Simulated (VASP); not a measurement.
# HfS2 in VASP: single point with PBE+D3(BJ)

Aim: the single point of HfS2 with PBE+D3(BJ).

Everything below comes from runs of VASP 6.6.1. Logs are shortened: lines on timing, memory, paths and dates and some standing lists are left out, and cuts for length are marked.

## 1. The cell of the first run

The cell holds a slab with vacuum, 3 atoms: a = 3.662 Å, b = 3.662 Å, c = 23.700 Å, α = 90.00°, β = 90.00°, γ = 120.00°.

## 2. Single point, PBE+D3(BJ)

File INCAR:

```
ALGO = Normal ; DIPOL = 0.5 0.5 0.382
EDIFF = 1E-6 ; ENCUT = 400
GGA = PE ; GGA_COMPAT = F
IDIPOL = 3 ; ISIF = 2
ISMEAR = 0 ; IVDW = 12
LASPH = T ; LCHARG = F
LDIPOL = T ; LREAL = F
LWAVE = F ; NBANDS = 18
NELM = 120 ; NELMDL = -8
PREC = Accurate ; SIGMA = 0.04
```

File KPOINTS:

```
k-points
0
Gamma
  12 12 1
```

File POSCAR:

```
HfS2
1.0
    3.6623875009      0.0000000000      0.0000000000
   -1.8311937505      3.1717206143      0.0000000000
    0.0000000000      0.0000000000     23.7000000000
S Hf
2 1
Direct
    0.3333333333      0.6666666667      0.3210865876
    0.6666666667      0.3333333333      0.4420433064
    0.0000000000      0.0000000000      0.3816196691
```

Potentials or basis: VASP PAW PBE potentials, release 64 (S, Hf_pv).

Launch:

```sh
> cat potpaw_PBE.64/S/POTCAR potpaw_PBE.64/Hf_pv/POTCAR > POTCAR
> mpirun -np 1 vasp_std > vasp.out
```

OUTCAR:

```text
EDIFF = 1E-6
   ENCUT = 400
   GGA = PE
   ISIF = 2
   ISMEAR = 0
   IVDW = 12
   LASPH = T
   LREAL = F
   NELM = 120
   NELMDL = -8
   PREC = Accurate
 IVDW          = 12

 ion  position               nearest neighbor table
   1  0.333  0.667  0.321-   3 2.56   3 2.56   3 2.56
   2  0.667  0.333  0.442-   3 2.55   3 2.55   3 2.55
   3  0.000  0.000  0.382-   2 2.55   2 2.55   2 2.55   1 2.56   1 2.56   1 2.56

  LATTYP: Found a hexagonal cell.
 ALAT       =     3.6623875009
 C/A-ratio  =     6.4711885332

  Lattice vectors:

 A1 = (   3.6623875009,   0.0000000000,   0.0000000000)
 A2 = (  -1.8311937505,   3.1717206143,   0.0000000000)
 A3 = (   0.0000000000,   0.0000000000,  23.7000000000)

Analysis of symmetry for initial positions (statically):
=====================================================================
 Subroutine PRICEL returns:
 Original cell was already a primitive cell.

 Routine SETGRP: Setting up the symmetry group for a
 hexagonal supercell.

 Subroutine GETGRP returns: Found  6 space group operations
 (whereof  6 operations were pure point group operations)
 out of a pool of 24 trial point group operations.

The static configuration has the point symmetry C_3v.

Analysis of symmetry for dynamics (positions and initial velocities):
=====================================================================
 Subroutine PRICEL returns:
 Original cell was already a primitive cell.

 Routine SETGRP: Setting up the symmetry group for a
 hexagonal supercell.

 Subroutine GETGRP returns: Found  6 space group operations
 (whereof  6 operations were pure point group operations)
 out of a pool of 24 trial point group operations.

The dynamic configuration has the point symmetry C_3v.

 Subroutine INISYM returns: Found  6 space group operations
 (whereof  6 operations are pure point group operations),
 and found     1 'primitive' translations

----------------------------------------------------------------------------------------

                                     Primitive cell

  volume of cell :     275.3009

  direct lattice vectors                    reciprocal lattice vectors
     3.662387501  0.000000000  0.000000000     0.273045930  0.157643141  0.000000000
    -1.831193750  3.171720614  0.000000000     0.000000000  0.315286282  0.000000000
     0.000000000  0.000000000 23.700000000     0.000000000  0.000000000  0.042194093

  length of vectors
     3.662387501  3.662387501 23.700000000     0.315286282  0.315286282  0.042194093

  position of ions in fractional coordinates (direct lattice)
     0.333333333  0.666666667  0.321086588
     0.666666667  0.333333333  0.442043306
     0.000000000  0.000000000  0.381619669

  ion indices of the primitive-cell ions
   primitive index   ion index
                 1           1
                 2           2
                 3           3

----------------------------------------------------------------------------------------

 KPOINTS: k-points

Automatic generation of k-mesh.
 Grid dimensions read from file:
 generate k-points for:   12   12    1

 Generating k-lattice:

  Cartesian coordinates                     Fractional coordinates (reciprocal lattice)
     0.022753827  0.013136928  0.000000000     0.083333333  0.000000000  0.000000000
     0.000000000  0.026273857  0.000000000     0.000000000  0.083333333  0.000000000
     0.000000000  0.000000000  0.042194093     0.000000000  0.000000000  1.000000000

  Length of vectors
     0.026273857  0.026273857  0.042194093

  Shift w.r.t. Gamma in fractional coordinates (k-lattice)
     0.000000000  0.000000000  0.000000000

 Subroutine IBZKPT returns following result:
 ===========================================

 Found     19 irreducible k-points:

 Following reciprocal coordinates:
            Coordinates               Weight
  0.000000  0.000000  0.000000      1.000000
  0.083333  0.000000  0.000000      6.000000
  0.166667 -0.000000  0.000000      6.000000
  0.250000  0.000000  0.000000      6.000000
  0.333333 -0.000000  0.000000      6.000000
  0.416667  0.000000  0.000000      6.000000
[... 11 lines left out ...]
  0.333333  0.250000  0.000000     12.000000
  0.333333  0.333333  0.000000      2.000000
   k-points           NKPTS =     19   k-points in BZ     NKDIM =     19   number of bands    NBANDS=     18
   number of dos      NEDOS =    301   number of ions     NIONS =      3
   total plane-waves  NPLWV =  92160
   dimension x,y,z NGX =    24 NGY =   24 NGZ =  160
   dimension x,y,z NGXF=    48 NGYF=   48 NGZF=  320
   ions per type =               2   1
   NGX,Y,Z   is equivalent  to a cutoff of  10.89, 10.89, 11.22 a.u.
   NGXF,Y,Z  is equivalent  to a cutoff of  21.79, 21.79, 22.45 a.u.
 SYSTEM =  unknown system
   PREC   = accura    normal or accurate (medium, high low for compatibility)
   ISTART =      0    job   : 0-new  1-cont  2-samecut
   ICHARG =      2    charge: 1-file 2-atom 10-const
   ISPIN  =      1    spin polarized calculation?
   LNONCOLLINEAR =      F non collinear calculations
   LSORBIT =      F    spin-orbit coupling
   LASPH  =      T    aspherical Exc in radial PAW
   ENCUT  =  400.0 eV  29.40 Ry    5.42 a.u.   5.97  5.97 38.65*2*pi/ulx,y,z
   NELM   =    120;   NELMIN=  2; NELMDL= -8     # of ELM steps
   EDIFF  = 0.1E-05   stopping-criterion for ELM
   LREAL  =      F    real-space projection
   EDIFFG = 0.1E-04   stopping-criterion for IOM
   NSW    =      0    number of steps for IOM
   IBRION =     -1    ionic relax: 0-MD 1-quasi-New 2-CG
   NFREE  =      0    steps in history (QN), initial steepest desc. (CG)
   ISIF   =      2    stress and relaxation
   ISYM   =      2    0-nonsym 1-usesym 2-fastsym
   POTIM  = 0.5000    time-step for ionic-motion
   TEBEG  =    0.0;   TEEND  =   0.0 temperature during run
   PSTRESS=    0.0 pullay stress
   NELECT =      22.0000    total number of electrons
   NUPDOWN=      -1.0000    fix difference up-down
   EMIN   =  10.00;   EMAX   =-10.00  energy-range for DOS
   EFERMI =   0.00;   METHOD = LEGACY
   ISMEAR =     0;   SIGMA  =   0.04  broadening in eV -4-tet -1-fermi 0-gaus
   EFERMI_NEDOS =   21; number of points for ismear=-14 and -15
   IALGO  =     38    algorithm
   IMIX   =      4    mixing-type and parameters
     AMIX     =   0.40;   BMIX     =  1.00
     AMIX_MAG =   1.60;   BMIX_MAG =  1.00
  volume/ion in A,a.u.               =      91.77       619.27
  Fermi-wavevector in a.u.,A,eV,Ry     =   0.705147  1.332535  6.765262  0.497233
  Thomas-Fermi vector in A             =   1.790580
   LORBIT       =      0    0 simple, 1 ext, 2 COOP (PROOUT), +10 PAW based schemes
   GGA     = PE    functional components
   LHFCALC =     F    Hartree Fock is set to
   AEXX    =    0.0000 exact exchange contribution
   IVDW    =    12    specifies the selected vdW correction
   LEPSILON=     F    determine dielectric tensor
   LRPA    =     F    only Hartree local field effects (RPA)
 non-spin polarized calculation
 Gauss-broadening in eV      SIGMA  =   0.04
  energy-cutoff  :      400.00
  volume of cell :      275.30
 maximum number of plane-waves:      5046
 NGX is ok and might be reduce to    24
   NGX = 11   NGY = 11   NGZ = 77

 number of electron      21.9999998 magnetization

 dipolmoment           0.000000      0.000000     -0.000547 electrons x Angstroem

 Free energy of the ion-electron system (eV)
  ---------------------------------------------------
  ext. energy  EPLUGINS =         0.00000000
  ---------------------------------------------------
  free energy    TOTEN  =       -22.92100635 eV

  energy without entropy =      -22.92100635  energy(sigma->0) =      -22.92100635

 E-fermi :  -3.9200     XC(G=0):  -2.7777

 val. band max:       -4.1085145183   @ k =   0.0000   0.0000   0.0000
 cond. band min:      -2.7301734003   @ k =   0.5000   0.0000   0.0000
 fundamental gap:      1.3783411181
 Fermi energy:        -3.9200111973

 k-point     1 :       0.0000    0.0000    0.0000
  band No.  band energies     occupation
      1     -34.7698      2.00000
      2     -34.6596      2.00000
      3     -34.6596      2.00000
      4     -16.8299      2.00000
      5     -15.4352      2.00000
      6      -8.0402      2.00000
[... 10 lines left out ...]
     17       1.6779      0.00000
     18       1.9218      0.00000

 k-point     2 :       0.0833    0.0000    0.0000
  band No.  band energies     occupation
      1     -34.7675      2.00000
      2     -34.6715      2.00000
      3     -34.6623      2.00000
      4     -16.7522      2.00000
      5     -15.4420      2.00000
      6      -7.9558      2.00000
[... 10 lines left out ...]
     17       1.6283      0.00000
     18       2.0957      0.00000

 k-point     3 :       0.1667   -0.0000    0.0000
  band No.  band energies     occupation
      1     -34.7614      2.00000
      2     -34.7037      2.00000
      3     -34.6696      2.00000
      4     -16.5335      2.00000
      5     -15.4599      2.00000
      6      -7.7323      2.00000
[... 10 lines left out ...]
     17       2.0547      0.00000
     18       2.4920      0.00000

 k-point     4 :       0.2500    0.0000    0.0000
  band No.  band energies     occupation
      1     -34.7542      2.00000
      2     -34.7461      2.00000
      3     -34.6795      2.00000
      4     -16.2211      2.00000
      5     -15.4775      2.00000
      6      -7.6178      2.00000
[... 270 lines left out ...]
      4     -15.5303      2.00000
      5     -15.4874      2.00000
      6      -7.9830      2.00000
[... 10 lines left out ...]
     17       3.8001      0.00000
     18       3.9598      0.00000

 k-point    18 :       0.3333    0.2500    0.0000
  band No.  band energies     occupation
      1     -34.8014      2.00000
      2     -34.7512      2.00000
      3     -34.7329      2.00000
      4     -15.4967      2.00000
      5     -15.3799      2.00000
      6      -8.0616      2.00000
[... 10 lines left out ...]
     17       3.7770      0.00000
     18       4.2064      0.00000

 k-point    19 :       0.3333    0.3333    0.0000
  band No.  band energies     occupation
      1     -34.7799      2.00000
      2     -34.7798      2.00000
      3     -34.7319      2.00000
      4     -15.4181      2.00000
      5     -15.4083      2.00000
      6      -7.7671      2.00000
[... 10 lines left out ...]
     17       3.8960      0.00000
     18       5.0313      0.00000

------------------------ aborting loop because EDIFF is reached ----------------------------------------

 vacuum level on the upper side and lower side of the slab       (xc-potential included)        -0.082        -0.073

 Edisp (eV)   -0.67052

 E8    (eV) :    -0.3077

  FORCE on cell =-STRESS in cart. coord.  units (eV):
  Direction    XX          YY          ZZ          XY          YZ          ZX
  --------------------------------------------------------------------------------------
  -------------------------------------------------------------------------------------
  Total      -1.05028    -1.05028    -0.13720     0.00000     0.00000     0.00000
  in kB      -6.11237    -6.11237    -0.79847     0.00000     0.00000     0.00000
  external pressure =       -4.34 kB  Pullay stress =        0.00 kB

 VOLUME and BASIS-vectors are now :
 -----------------------------------------------------------------------------
  energy-cutoff  :      400.00
  volume of cell :      275.30
      direct lattice vectors                 reciprocal lattice vectors
     3.662387501  0.000000000  0.000000000     0.273045930  0.157643141  0.000000000
    -1.831193750  3.171720614  0.000000000     0.000000000  0.315286282  0.000000000
     0.000000000  0.000000000 23.700000000     0.000000000  0.000000000  0.042194093

 POSITION                                       TOTAL-FORCE (eV/Angst)
 -----------------------------------------------------------------------------------
     -0.00000      2.11448      7.60975        -0.000000      0.000000      0.049253
      1.83119      1.05724     10.47643        -0.000000      0.000000     -0.027574
      0.00000      0.00000      9.04439         0.000000      0.000000     -0.021679
 -----------------------------------------------------------------------------------
    total drift:                                0.000000     -0.000000      0.000389

  FREE ENERGIE OF THE ION-ELECTRON SYSTEM (eV)
  ---------------------------------------------------
  free  energy   TOTEN  =       -23.5915246012 eV

  energy  without entropy=      -23.5915246012  energy(sigma->0) =      -23.59152460

 vacuum level on the upper side and lower side of the slab         2.231         2.239
```

It took 1.9 min on 1 thread of AMD EPYC (Zen 3), shared host; peak memory 0.26 GiB.

Results:

* Free energy: -23.5915 eV
* Largest force: 0.049 eV/Å
* Band gap on the k mesh: 1.38 eV (least direct gap 2.10 eV)
* Dispersion energy per atom: -0.224 eV

Forces on the atoms (eV/Å):
```
S    0.000  0.000  0.049
S    0.000  0.000 -0.028
Hf   0.000  0.000 -0.022
```

Caveat: spin-orbit coupling is left out, which moves the levels of the heavy elements.
